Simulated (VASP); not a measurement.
Here is a VASP 6.6.1 calculation.

The input INCAR:

```
PREC     = Accurate       # precision mode
ENCUT    = 500            # plane-wave cutoff, eV
EDIFF    = 1E-6           # SCF threshold, eV
ISMEAR   = 0              # smearing method
SIGMA    = 0.1            # smearing width, eV
LREAL    = F              # projectors in reciprocal space
LASPH    = T              # aspherical terms in the spheres
NELM     = 120            # most SCF steps
ALGO     = Normal         # electronic algorithm
ISIF     = 2              # what is computed and relaxed
LWAVE    = F              # write WAVECAR
LCHARG   = T              # write CHGCAR
GGA      = PE             # functional
LELF     = T              # ELF
LVHAR    = T            
NBANDS   = 10             # bands
GGA_COMPAT= F
```

The input KPOINTS:

```
Automatic mesh
0
Gamma
  18 18 18
```

File POSCAR:

```
Ir
1.0
   -1.5552970106      1.5552970106      1.5552970106
    1.5552970106     -1.5552970106      1.5552970106
    1.5552970106      1.5552970106     -1.5552970106
Ir
1
Direct
    0.0000000000      0.0000000000      0.0000000000
```

Potentials or basis: VASP PAW PBE potentials, release 64 (Ir).

Command:

```console
$ cat potpaw_PBE.64/Ir/POTCAR > POTCAR
$ mpirun -np 1 vasp_std > vasp.out
```

(1) What does it give for the pressure?

(2) Predict the band gap on the k mesh.

Answers

(1) 0.5 GPa.

(2) zero (an odd number of electrons rules out a gap without spin polarisation).

Caveat: spin-orbit coupling is left out, which moves the levels of the heavy elements.

The PBE single point behind this needed 24 s on one MPI rank of Intel Xeon 8481C. The host was shared with other jobs.
